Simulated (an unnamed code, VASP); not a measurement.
**Two plane-wave programs on YLu2O4**

INCAR

```
ALGO     = All            # electronic algorithm
EDIFF    = 1E-7           # SCF threshold, eV
EDIFFG   = -0.08          # ionic threshold
ENCUT    = 800            # plane-wave cutoff, eV
GGA      = PE             # functional
GGA_COMPAT= False        
IBRION   = 2              # ionic algorithm
ISEARCH  = 1            
ISIF     = 3              # what is computed and relaxed
ISMEAR   = 0              # smearing method
KPAR     = 4            
LASPH    = True           # aspherical terms in the spheres
LCHARG   = False          # write CHGCAR
LREAL    = False          # projectors in reciprocal space
LWAVE    = False          # write WAVECAR
NELM     = 300            # most SCF steps
NELMIN   = 4            
NSW      = 36             # ionic steps
PREC     = Accurate       # precision mode
SIGMA    = 0.2            # smearing width, eV
```

KPOINTS

```
k-points
0
Gamma
  4 4 3
```

POSCAR

```
YLu2O4
1.0
    3.9491908600      0.0000000000      0.0000000000
    0.0000000000      3.9491908600      0.0000000000
    0.0000000000      0.0000000000      6.6279298300
Y Lu O
1 2 4
Direct
    0.0000000000      0.0000000000      0.0000000000
    0.5000000000      0.5000000000      0.2867431200
    0.5000000000      0.5000000000      0.7132568800
    0.5000000000      0.5000000000      0.5000000000
    0.5000000000      0.5000000000      0.0000000000
    0.0000000000      0.5000000000      0.0000000000
    0.5000000000      0.0000000000      0.0000000000
```

Input for the unnamed code:

```yaml
crystal:
  lattice:
    - [3.94919086, 0.0, 0.0]
    - [0.0, 3.94919086, 0.0]
    - [0.0, 0.0, 6.62792983]
  atoms:
    - { symbol: "Y", position: [0.0, 0.0, 0.0] }
    - { symbol: Lu, position: [0.5, 0.5, 0.28674312] }
    - { symbol: Lu, position: [0.5, 0.5, 0.71325688] }
    - { symbol: O, position: [0.5, 0.5, 0.5] }
    - { symbol: O, position: [0.5, 0.5, 0.0] }
    - { symbol: O, position: [0.0, 0.5, 0.0] }
    - { symbol: O, position: [0.5, 0.0, 0.0] }
basis:
  ecutwfc: 420
kpoints:
  mp_grid: { grid: [4, 4, 3] }
hamiltonian:
  xc: pbe
scf:
  occupations: { method: gaussian, width: 0.2 }
  lower_state_search: "off"
output:
  forces: true
  stress: true
  eigenvalues: true
relax:
  adjacent_minimum: "off"
  f_tol: 0.08
  max_steps: 16
  cell: { stress_tol: 0.8 }
```

Alike in both runs: task relaxation of cell and atoms; functional PBE; k mesh 4 × 4 × 3; occupations gaussian, width 0.2 eV; no spin polarisation.

|  | VASP | unnamed code |
| --- | --- | --- |
| version | VASP 6.6.1 | unnamed code |
| potentials or method | VASP PAW PBE potentials, release 64 (Y_sv, Lu, O) | scalar-relativistic, plane waves, PAW |
| plane-wave cutoff (eV) | 800 | 420 |
| valence electrons in the cell | 85 | 85 |

|  | VASP | unnamed code | unnamed code less VASP |
| --- | --- | --- | --- |
| gap on the k mesh at the Fermi level, each at its own relaxed structure (eV) | none | none | - |
| relaxed volume (Å³/atom) | 24.40 | 24.34 | -0.057 |
| relaxed length of the cell vector where the two differ most in proportion (Å) | 8.154 | 8.124 | -0.0300 |

A gap of «none» marks a metal or a gap that the smearing closes.

The k mesh is coarse, so the values compare programs but aren't converged. Neither program's run includes spin-orbit coupling. Noted on VASP's run: the volume moved by over 15 %.

How long it took:

|  | unnamed code | VASP |
| --- | --- | --- |
| wall time | 102 s | not given |
| run on | 1 thread | 4 cores (one MPI rank each) |
| processor | Arm Neoverse V2 | Intel Xeon Platinum 8488C (Sapphire Rapids) |
| launch command | `dft run input.yaml --threads 1 --pin off --max-ram 2560MiB --backend cpu --events-out ev --progress --plain --runs-dir out` | `mpirun -np 4 vasp_std > vasp.out` |

Each time is that of a single run on a host shared with other jobs, which can slow it. The unnamed code's time covers its whole relaxation, of 12 steps. The unnamed code was a development build. These times show the scale of the cost.
